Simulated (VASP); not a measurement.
# Mg3ZrN2 in VASP: a series of runs

Runs on Mg3ZrN2. Level: PBE. Tasks: relaxation of cell and atoms, single point.

Everything below comes from runs of VASP 6.6.1. Logs are shortened: lines on timing, memory, paths and dates and some standing lists are left out, and cuts for length are marked.

**1. The cell of the first run**

The structure is hexagonal, space group P6/mmm (No. 191). The conventional cell has a = 5.506 Å, b = 5.506 Å, c = 3.228 Å, α = 90.00°, β = 90.00°, γ = 120.00°. Within 3.0 Å of Mg (site symmetry mmm) lie 4 N at 2.27 Å and 4 Mg at 2.75 Å. Within 4.2 Å of Zr (site symmetry 6/mmm) lie 6 N at 3.18 Å and 12 Mg at 3.19 Å and 2 Zr at 3.23 Å. Within 3.0 Å of N (site symmetry -6m2) lie 6 Mg at 2.27 Å.

The cell was generated, and may not be a known phase.

**2. Relaxation of cell and atoms, PBE**

Contents of INCAR:

```
ALGO = Normal
EDIFF = 1E-7
EDIFFG = -0.08
ENCUT = 600
GGA = PE
GGA_COMPAT = False
IBRION = 2
ISIF = 3
ISMEAR = 0
LASPH = True
LCHARG = False
LREAL = False
LWAVE = False
NELM = 120
NELMIN = 4
NSW = 36
PREC = Accurate
SIGMA = 0.2
```

Contents of KPOINTS:

```
k-points
0
Gamma
  4 4 5
```

Contents of POSCAR:

```
Mg3ZrN2
1.0
    5.5064242300      0.0000000000      0.0000000000
   -2.7532121100      4.7687032700      0.0000000000
    0.0000000000      0.0000000000      3.2281514900
Mg Zr N
3 1 2
Direct
    0.0000000000      0.5000000000      0.0000000000
    0.5000000000      0.5000000000      0.0000000000
    0.5000000000      0.0000000000      0.0000000000
    0.0000000000      0.0000000000      0.5000000000
    0.6666666700      0.3333333300      0.5000000000
    0.3333333300      0.6666666700      0.5000000000
```

Potentials or basis: VASP PAW PBE potentials, release 64 (Mg, Zr_sv, N).

Launch:

```console
> cat potpaw_PBE.64/Mg/POTCAR potpaw_PBE.64/Zr_sv/POTCAR potpaw_PBE.64/N/POTCAR > POTCAR
> mpirun -np 1 vasp_std > vasp.out
```

OUTCAR:

```text
EDIFF = 1E-7
   EDIFFG = -0.08
   ENCUT = 600
   GGA = PE
   IBRION = 2
   ISIF = 3
   ISMEAR = 0
   LASPH = True
   LREAL = False
   NELM = 120
   NELMIN = 4
   NSW = 36
   PREC = Accurate

 ion  position               nearest neighbor table
   1  0.000  0.500  0.000-   5 2.27   6 2.27   5 2.27   6 2.27   2 2.75   2 2.75   3 2.75   3 2.75
                             4 3.19   4 3.19   4 3.19   4 3.19
   2  0.500  0.500  0.000-   5 2.27   6 2.27   5 2.27   6 2.27   3 2.75   3 2.75   1 2.75   1 2.75
                             4 3.19   4 3.19   4 3.19   4 3.19
   3  0.500  0.000  0.000-   5 2.27   6 2.27   5 2.27   6 2.27   2 2.75   2 2.75   1 2.75   1 2.75
                             4 3.19   4 3.19   4 3.19   4 3.19
   4  0.000  0.000  0.500-   1 3.19   1 3.19   1 3.19   1 3.19   3 3.19   3 3.19   3 3.19   3 3.19
                             2 3.19   2 3.19   2 3.19   2 3.19
   5  0.667  0.333  0.500-   3 2.27   3 2.27   1 2.27   1 2.27   2 2.27   2 2.27
   6  0.333  0.667  0.500-   3 2.27   3 2.27   1 2.27   1 2.27   2 2.27   2 2.27

  LATTYP: Found a hexagonal cell.
 ALAT       =     5.5064242300
 C/A-ratio  =     0.5862518678

  Lattice vectors:

 A1 = (   5.5064242300,   0.0000000000,   0.0000000000)
 A2 = (  -2.7532121100,   4.7687032700,   0.0000000000)
 A3 = (   0.0000000000,   0.0000000000,   3.2281514900)

Analysis of symmetry for initial positions (statically):
=====================================================================
 Subroutine PRICEL returns:
 Original cell was already a primitive cell.

 Routine SETGRP: Setting up the symmetry group for a
 hexagonal supercell.

 Subroutine GETGRP returns: Found 24 space group operations
 (whereof 24 operations were pure point group operations)
 out of a pool of 24 trial point group operations.

The static configuration has the point symmetry D_6h.

Analysis of symmetry for dynamics (positions and initial velocities):
=====================================================================
 Subroutine PRICEL returns:
 Original cell was already a primitive cell.

 Routine SETGRP: Setting up the symmetry group for a
 hexagonal supercell.

 Subroutine GETGRP returns: Found 24 space group operations
 (whereof 24 operations were pure point group operations)
 out of a pool of 24 trial point group operations.

The dynamic configuration has the point symmetry D_6h.

 Subroutine INISYM returns: Found 24 space group operations
 (whereof 24 operations are pure point group operations),
 and found     1 'primitive' translations

----------------------------------------------------------------------------------------

                                     Primitive cell

  volume of cell :      84.7664

  direct lattice vectors                    reciprocal lattice vectors
     5.506424230  0.000000000  0.000000000     0.181606058  0.104850306  0.000000000
    -2.753212110  4.768703270  0.000000000     0.000000000  0.209700613  0.000000000
     0.000000000  0.000000000  3.228151490     0.000000000  0.000000000  0.309774806

  length of vectors
     5.506424230  5.506424230  3.228151490     0.209700613  0.209700613  0.309774806

  position of ions in fractional coordinates (direct lattice)
     0.000000000  0.500000000  0.000000000
     0.500000000  0.500000000  0.000000000
     0.500000000  0.000000000  0.000000000
     0.000000000  0.000000000  0.500000000
     0.666666670  0.333333330  0.500000000
     0.333333330  0.666666670  0.500000000

  ion indices of the primitive-cell ions
   primitive index   ion index
                 1           1
                 2           2
                 3           3
                 4           4
                 5           5
                 6           6

----------------------------------------------------------------------------------------

 KPOINTS: k-points

Automatic generation of k-mesh.
 Grid dimensions read from file:
 generate k-points for:    4    4    5

 Generating k-lattice:

  Cartesian coordinates                     Fractional coordinates (reciprocal lattice)
     0.045401515  0.026212577  0.000000000     0.250000000  0.000000000  0.000000000
     0.000000000  0.052425153  0.000000000     0.000000000  0.250000000  0.000000000
     0.000000000  0.000000000  0.061954961     0.000000000  0.000000000  0.200000000

  Length of vectors
     0.052425153  0.052425153  0.061954961

  Shift w.r.t. Gamma in fractional coordinates (k-lattice)
     0.000000000  0.000000000  0.000000000

 Subroutine IBZKPT returns following result:
 ===========================================

 Found     12 irreducible k-points:

 Following reciprocal coordinates:
            Coordinates               Weight
  0.000000  0.000000  0.000000      1.000000
  0.250000  0.000000  0.000000      6.000000
  0.500000  0.000000  0.000000      3.000000
  0.250000  0.250000  0.000000      6.000000
  0.000000  0.000000  0.200000      2.000000
  0.250000  0.000000  0.200000     12.000000
  0.500000  0.000000  0.200000      6.000000
  0.250000  0.250000  0.200000     12.000000
  0.000000  0.000000  0.400000      2.000000
  0.250000  0.000000  0.400000     12.000000
  0.500000  0.000000  0.400000      6.000000
  0.250000  0.250000  0.400000     12.000000
   k-points           NKPTS =     12   k-points in BZ     NKDIM =     12   number of bands    NBANDS=     18
   number of dos      NEDOS =    301   number of ions     NIONS =      6
   total plane-waves  NPLWV =  64512
   dimension x,y,z NGX =    48 NGY =   48 NGZ =   28
   dimension x,y,z NGXF=    96 NGYF=   96 NGZF=   56
   ions per type =               3   1   2
   NGX,Y,Z   is equivalent  to a cutoff of  14.49, 14.49, 14.42 a.u.
   NGXF,Y,Z  is equivalent  to a cutoff of  28.98, 28.98, 28.84 a.u.
 SYSTEM =  unknown system
   PREC   = accura    normal or accurate (medium, high low for compatibility)
   ISTART =      0    job   : 0-new  1-cont  2-samecut
   ICHARG =      2    charge: 1-file 2-atom 10-const
   ISPIN  =      1    spin polarized calculation?
   LNONCOLLINEAR =      F non collinear calculations
   LSORBIT =      F    spin-orbit coupling
   LASPH  =      T    aspherical Exc in radial PAW
   ENCUT  =  600.0 eV  44.10 Ry    6.64 a.u.  11.00 11.00  6.45*2*pi/ulx,y,z
   NELM   =    120;   NELMIN=  4; NELMDL= -5     # of ELM steps
   EDIFF  = 0.1E-06   stopping-criterion for ELM
   LREAL  =      F    real-space projection
   EDIFFG = -.8E-01   stopping-criterion for IOM
   NSW    =     36    number of steps for IOM
   IBRION =      2    ionic relax: 0-MD 1-quasi-New 2-CG
   NFREE  =      1    steps in history (QN), initial steepest desc. (CG)
   ISIF   =      3    stress and relaxation
   ISYM   =      2    0-nonsym 1-usesym 2-fastsym
   POTIM  = 0.5000    time-step for ionic-motion
   TEBEG  =    0.0;   TEEND  =   0.0 temperature during run
   PSTRESS=    0.0 pullay stress
   NELECT =      28.0000    total number of electrons
   NUPDOWN=      -1.0000    fix difference up-down
   EMIN   =  10.00;   EMAX   =-10.00  energy-range for DOS
   EFERMI =   0.00;   METHOD = LEGACY
   ISMEAR =     0;   SIGMA  =   0.20  broadening in eV -4-tet -1-fermi 0-gaus
   EFERMI_NEDOS =   21; number of points for ismear=-14 and -15
   IALGO  =     38    algorithm
   IMIX   =      4    mixing-type and parameters
     AMIX     =   0.40;   BMIX     =  1.00
     AMIX_MAG =   1.60;   BMIX_MAG =  1.00
  volume/ion in A,a.u.               =      14.13        95.34
  Fermi-wavevector in a.u.,A,eV,Ry     =   1.131669  2.138545 17.424648  1.280675
  Thomas-Fermi vector in A             =   2.268369
   LORBIT       =      0    0 simple, 1 ext, 2 COOP (PROOUT), +10 PAW based schemes
   GGA     = PE    functional components
   LHFCALC =     F    Hartree Fock is set to
   AEXX    =    0.0000 exact exchange contribution
   IVDW    =     0    specifies the selected vdW correction
   LEPSILON=     F    determine dielectric tensor
   LRPA    =     F    only Hartree local field effects (RPA)
 conjugate gradient relaxation of ions
 non-spin polarized calculation
 Gauss-broadening in eV      SIGMA  =   0.20
  energy-cutoff  :      600.00
  volume of cell :       84.77
 maximum number of plane-waves:      2850
 NGX is ok and might be reduce to    48

--------------------------------------- Ionic step        1  -------------------------------------------

 number of electron      28.0000002 magnetization

 Free energy of the ion-electron system (eV)
  ---------------------------------------------------
  ext. energy  EPLUGINS =         0.00000000
  ---------------------------------------------------
  free energy    TOTEN  =       -30.69869835 eV

  energy without entropy =      -30.61308932  energy(sigma->0) =      -30.65589383

------------------------ aborting loop because EDIFF is reached ----------------------------------------

  FORCE on cell =-STRESS in cart. coord.  units (eV):
  Direction    XX          YY          ZZ          XY          YZ          ZX
  --------------------------------------------------------------------------------------
  -------------------------------------------------------------------------------------
  Total       -1.1960122     -1.1960122     -5.6476211     -0.0000000      0.0000000      0.0000000
  in kB      -22.6059266    -22.6059266   -106.7461603     -0.0000000      0.0000000      0.0000000
  external PRESSURE =     -50.6526712 kB  Pullay stress =       0.0000000 kB
[... 145 lines left out ...]
  energy  without entropy=      -30.7216503188  energy(sigma->0) =      -30.76644887

--------------------------------------- Ionic step        5  -------------------------------------------

 number of electron      28.0000001 magnetization

 Free energy of the ion-electron system (eV)
  ---------------------------------------------------
  ext. energy  EPLUGINS =         0.00000000
  ---------------------------------------------------
  free energy    TOTEN  =       -30.81531097 eV

  energy without entropy =      -30.72511358  energy(sigma->0) =      -30.77021228

 E-fermi :   6.2828     XC(G=0): -10.6527

 val. band max:        6.2143482091   @ k =   0.2500   0.0000   0.2000
 cond. band min:       6.2951804892   @ k =   0.2500   0.0000   0.0000
 fundamental gap:      0.0808322801
 Fermi energy:         6.2827847116

 k-point     1 :       0.0000    0.0000    0.0000
  band No.  band energies     occupation
      1     -43.1894      2.00000
      2     -21.3740      2.00000
      3     -21.3740      2.00000
      4     -20.5638      2.00000
      5      -8.4903      2.00000
      6      -7.3286      2.00000
[... 10 lines left out ...]
     17       8.7795      0.00000
     18       8.7795      0.00000
[... 262 lines left out ...]
  FREE ENERGIE OF THE ION-ELECTRON SYSTEM (eV)
  ---------------------------------------------------
  free  energy   TOTEN  =       -30.8153109693 eV

  energy  without entropy=      -30.7251135826  energy(sigma->0) =      -30.77021228

 reached required accuracy - stopping structural energy minimisation
```

Wall time 2.2 min (1 thread of Intel Xeon (Emerald Rapids), shared host); peak memory 0.26 GiB.

What came out:

```
Free energy                           : -30.8153 eV
Relaxed volume                        : 13.51 Å³/atom
Relaxed cell                          : a = 5.489 Å, b = 5.489 Å, c = 3.107 Å, α = 90.00°, β = 90.00°, γ = 120.00°
Space group after relaxing (to 0.1 Å) : P6/mmm (No. 191)
Energy gained by relaxing             : 19.4 meV/atom
Ionic steps                           : 5
Pressure after relaxing               : 0.2 GPa
Band gap on the k mesh                : zero (bands 14 and 15 overlap by 0.51 eV)
```

The path:
| step | energy change (eV) | largest force (eV/Å) | pressure (GPa) | volume (Å³) |
| --- | --- | --- | --- | --- |
| 1 | 0.0000 | 0.0000 | -5.07 | 84.77 |
| 2 | -0.1028 | 0.0000 | 2.53 | 79.37 |
| 3 | -0.1126 | 0.0000 | 0.64 | 80.53 |
| 4 | -0.1125 | 0.0000 | 0.51 | 80.62 |
| 5 | -0.1166 | 0.0000 | 0.15 | 81.07 |

Final structure:
```yaml
crystal:
  lattice:
    - [5.48880, 0.00000, 0.00000]
    - [-2.74440, 4.75344, 0.00000]
    - [0.00000, 0.00000, 3.10728]
  atoms:
    - { symbol: Mg, position: [0.00000, 0.50000, 0.00000] }
    - { symbol: Mg, position: [0.50000, 0.50000, 0.00000] }
    - { symbol: Mg, position: [0.50000, 0.00000, 0.00000] }
    - { symbol: Zr, position: [0.00000, 0.00000, 0.50000] }
    - { symbol: N, position: [0.66667, 0.33333, 0.50000] }
    - { symbol: N, position: [0.33333, 0.66667, 0.50000] }
```

Levels at points of the mesh, in eV from the Fermi level:
```tsv
k point	band 12	band 13	band 14	band 15	band 16	band 17
(0.00, 0.00, 0.00)	-1.84	-1.58	-0.10	1.56	1.56	2.50
(0.50, 0.00, 0.00)	-1.81	-1.67	-0.32	0.90	1.12	1.55
```

Caveat: the k points lie up to 0.40 Å⁻¹ apart in the final cell, too coarse for converged energies and pressures of a metal.

(Part 1 of 2 ends here.)

The gap in the log of VASP goes by the Fermi energy; the results here count the filled bands.